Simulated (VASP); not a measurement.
# LiSb3 (Pm-3m) in VASP: further runs, part 2 of 2

VASP 6.6.1. The steps go on from the part before.

## Step 3: Relaxation of cell and atoms, PBE

This run uses another cell than the first one, of 25.63 Å³/atom.

Contents of INCAR:

```
PREC = Accurate ; ENCUT = 750
EDIFF = 1E-7 ; ISMEAR = -1
SIGMA = 0.01 ; LREAL = F
LASPH = T ; NELM = 120
ALGO = Normal ; ISIF = 3
LWAVE = F ; LCHARG = F
GGA = PE ; IBRION = 2
NSW = 80 ; EDIFFG = -0.01
GGA_COMPAT = F ; NELMIN = 4
```

Contents of KPOINTS:

```
regular mesh
0
Gamma
  4 4 4
```

Contents of POSCAR:

```
LiSb3
1.0
    4.6800000000      0.0000000000      0.0000000000
    0.0000000000      4.6800000000      0.0000000000
    0.0000000000      0.0000000000      4.6800000000
Li Sb
1 3
Direct
    0.0000000000      0.0000000000      0.0000000000
    0.0000000000      0.5000000000      0.5000000000
    0.5000000000      0.0000000000      0.5000000000
    0.5000000000      0.5000000000      0.0000000000
```

Potentials or basis: VASP PAW PBE potentials, release 64 (Li_sv, Sb).

Run with:

```sh
$ cat potpaw_PBE.64/Li_sv/POTCAR potpaw_PBE.64/Sb/POTCAR > POTCAR
$ mpirun -np 1 vasp_std > vasp.out
```

OUTCAR:

```text
PREC = Accurate
   ENCUT = 750
   EDIFF = 1E-7
   ISMEAR = -1
   LREAL = F
   LASPH = T
   NELM = 120
   ISIF = 3
   GGA = PE
   IBRION = 2
   NSW = 80
   EDIFFG = -0.01
   NELMIN = 4

 ion  position               nearest neighbor table
   1  0.000  0.000  0.000-
   2  0.000  0.500  0.500-   3 3.31   4 3.31   4 3.31   3 3.31   3 3.31   4 3.31   4 3.31   3 3.31

   3  0.500  0.000  0.500-   2 3.31   4 3.31   4 3.31   2 3.31   4 3.31   4 3.31   2 3.31   2 3.31

   4  0.500  0.500  0.000-   2 3.31   3 3.31   2 3.31   3 3.31   3 3.31   3 3.31   2 3.31   2 3.31

  LATTYP: Found a simple cubic cell.
 ALAT       =     4.6800000000

  Lattice vectors:

 A1 = (   4.6800000000,   0.0000000000,   0.0000000000)
 A2 = (   0.0000000000,   4.6800000000,   0.0000000000)
 A3 = (   0.0000000000,   0.0000000000,   4.6800000000)

Analysis of symmetry for initial positions (statically):
=====================================================================
 Subroutine PRICEL returns:
 Original cell was already a primitive cell.

 Routine SETGRP: Setting up the symmetry group for a
 simple cubic supercell.

 Subroutine GETGRP returns: Found 48 space group operations
 (whereof 48 operations were pure point group operations)
 out of a pool of 48 trial point group operations.

The static configuration has the point symmetry O_h .

Analysis of symmetry for dynamics (positions and initial velocities):
=====================================================================
 Subroutine PRICEL returns:
 Original cell was already a primitive cell.

 Routine SETGRP: Setting up the symmetry group for a
 simple cubic supercell.

 Subroutine GETGRP returns: Found 48 space group operations
 (whereof 48 operations were pure point group operations)
 out of a pool of 48 trial point group operations.

The dynamic configuration has the point symmetry O_h .

 Subroutine INISYM returns: Found 48 space group operations
[... 168 lines left out ...]

  energy  without entropy=      -14.4102166420  energy(sigma->0) =      -14.41157560

--------------------------------------- Ionic step        2  -------------------------------------------

 number of electron      17.9999994 magnetization

 Free energy of the ion-electron system (eV)
  ---------------------------------------------------
  ext. energy  EPLUGINS =         0.00000000
  ---------------------------------------------------
  free energy    TOTEN  =       -14.41312499 eV

  energy without entropy =      -14.41040911  energy(sigma->0) =      -14.41176705

 E-fermi :   6.7573     XC(G=0):  -9.5147

 val. band max:        6.7535669055   @ k =   0.2500   0.0000   0.0000
 cond. band min:       6.9314333147   @ k =   0.5000   0.2500   0.2500
 fundamental gap:      0.1778664093
 Fermi energy:         6.7573330484

 k-point     1 :       0.0000    0.0000    0.0000
  band No.  band energies     occupation
      1     -40.5193      2.00000
      2      -5.3537      2.00000
      3      -0.3329      2.00000
      4      -0.3329      2.00000
      5       2.7287      2.00000
      6       2.7287      2.00000
      7       2.7287      2.00000
      8       7.7349      0.00000
      9       7.7963      0.00000
     10       7.7963      0.00000
     11       7.7963      0.00000
     12       9.5696      0.00000
     13       9.5696      0.00000
[... 130 lines left out ...]
  band No.  band energies     occupation
      1     -40.5192      2.00000
      2      -2.1316      2.00000
      3      -2.1316      2.00000
      4      -2.1316      2.00000
      5       0.8001      2.00000
      6       2.2871      2.00000
      7       2.2871      2.00000
      8       2.2871      2.00000
      9       7.4490      0.00000
     10      10.8835      0.00000
     11      10.8835      0.00000
     12      11.3278      0.00000
     13      11.3278      0.00000

------------------------ aborting loop because EDIFF is reached ----------------------------------------

  FORCE on cell =-STRESS in cart. coord.  units (eV):
  Direction    XX          YY          ZZ          XY          YZ          ZX
  --------------------------------------------------------------------------------------
  -------------------------------------------------------------------------------------
  Total        0.0211696      0.0211696      0.0211696     -0.0000000      0.0000000      0.0000000
  in kB        0.3322327      0.3322327      0.3322327     -0.0000000      0.0000000      0.0000000
  external PRESSURE =       0.3322327 kB  Pullay stress =       0.0000000 kB

 VOLUME and BASIS-vectors are now :
 -----------------------------------------------------------------------------
  energy-cutoff  :      750.00
  volume of cell :      102.09
      direct lattice vectors                 reciprocal lattice vectors
     4.673695093  0.000000000  0.000000000     0.213963466  0.000000000  0.000000000
    -0.000000000  4.673695093  0.000000000    -0.000000000  0.213963466  0.000000000
    -0.000000000 -0.000000000  4.673695093    -0.000000000 -0.000000000  0.213963466

 POSITION                                       TOTAL-FORCE (eV/Angst)
 -----------------------------------------------------------------------------------
      0.00000      0.00000      0.00000        -0.000000     -0.000000      0.000000
     -0.00000      2.33685      2.33685         0.000000     -0.000000      0.000000
      2.33685     -0.00000      2.33685        -0.000000      0.000000      0.000000
      2.33685      2.33685      0.00000        -0.000000     -0.000000      0.000000
 -----------------------------------------------------------------------------------
    total drift:                               -0.000000     -0.000000      0.000000

  FREE ENERGIE OF THE ION-ELECTRON SYSTEM (eV)
  ---------------------------------------------------
  free  energy   TOTEN  =       -14.4131249905 eV

  energy  without entropy=      -14.4104091076  energy(sigma->0) =      -14.41176705

 reached required accuracy - stopping structural energy minimisation
```

OSZICAR:

```text
N       E                     dE             d eps       ncg     rms          rms(c)
DAV:   1     0.922496135823E+02    0.92250E+02   -0.71774E+03   260   0.150E+03
DAV:   2    -0.759972654621E+01   -0.99849E+02   -0.96185E+02   323   0.220E+02
DAV:   3    -0.139616942678E+02   -0.63620E+01   -0.60029E+01   330   0.541E+01
[... 15 lines left out ...]
DAV:   3    -0.144131252377E+02    0.13267E-03   -0.32934E-04   280   0.872E-02    0.162E-02
DAV:   4    -0.144131253718E+02   -0.13408E-06   -0.11734E-05   364   0.239E-02    0.858E-03
DAV:   5    -0.144131251976E+02    0.17415E-06   -0.55343E-07   341   0.501E-03    0.671E-04
DAV:   6    -0.144131250768E+02    0.12079E-06   -0.52316E-08   160   0.168E-03    0.459E-04
DAV:   7    -0.144131249905E+02    0.86261E-07   -0.11379E-08   145   0.900E-04
   2 F= -.14413125E+02 E0= -.14411767E+02  d E =-.190442E-03
```

CONTCAR:

```text
LiSb3
   1.00000000000000
     4.6736950930421495    0.0000000000000000    0.0000000000000000
    -0.0000000000000000    4.6736950930421495    0.0000000000000000
    -0.0000000000000000   -0.0000000000000000    4.6736950930421495
  Li              Sb
     1     3
Direct
     0.0000000000000000    0.0000000000000000    0.0000000000000000
     0.0000000000000000    0.5000000000000000    0.5000000000000000
     0.5000000000000000    0.0000000000000000    0.5000000000000000
     0.5000000000000000    0.5000000000000000    0.0000000000000000

  0.00000000E+00  0.00000000E+00  0.00000000E+00
  0.00000000E+00  0.00000000E+00  0.00000000E+00
  0.00000000E+00  0.00000000E+00  0.00000000E+00
  0.00000000E+00  0.00000000E+00  0.00000000E+00
```

Wall time 37 s (1 thread of Intel Xeon 8481C, shared host); peak memory 0.27 GiB.

Results:

- Free energy: -14.4131 eV
- Relaxed volume: 25.52 Å³/atom
- Relaxed cell: a = 4.674 Å, b = 4.674 Å, c = 4.674 Å, α = 90.00°, β = 90.00°, γ = 90.00°
- Space group after relaxing (to 0.1 Å): Pm-3m (No. 221)
- Energy gained by relaxing: 0.0 meV/atom
- Ionic steps: 2
- Pressure after relaxing: 0.0 GPa
- Band gap on the k mesh: zero (bands 9 and 10 overlap by 2.28 eV)

Step by step:
```tsv
step	energy change (eV)	largest force (eV/Å)	pressure (GPa)	volume (Å³)
1	0.0000	0.0000	-0.17	102.50
2	-0.0002	0.0000	0.03	102.09
```

Final structure:
```xyz
4
Lattice="4.6737 0.0000 0.0000 0.0000 4.6737 0.0000 0.0000 0.0000 4.6737" Properties=species:S:1:pos:R:3 pbc="T T T"
Li    0.0000    0.0000    0.0000
Sb    0.0000    2.3368    2.3368
Sb    2.3368    0.0000    2.3368
Sb    2.3368    2.3368    0.0000
```

Levels at points of the mesh, in eV from the Fermi level:
```tsv
k point	band 6	band 7	band 8	band 9	band 10	band 11	band 12	band 13
(0.00, 0.00, 0.00)	-4.03	-4.03	0.98	1.04	1.04	1.04	2.81	2.81
(0.50, 0.00, 0.00)	-2.89	-1.35	-1.35	-1.01	-0.80	-0.52	2.73	2.73
(0.50, 0.50, 0.00)	-2.31	-1.26	-0.83	-0.83	-0.70	-0.70	3.03	3.87
(0.50, 0.50, 0.50)	-4.47	-4.47	-4.47	0.69	4.13	4.13	4.57	4.57
```

Caveat: spin-orbit coupling is left out, which moves the levels of the heavy elements.

The gap in the log of VASP goes by the Fermi energy; the results here count the filled bands.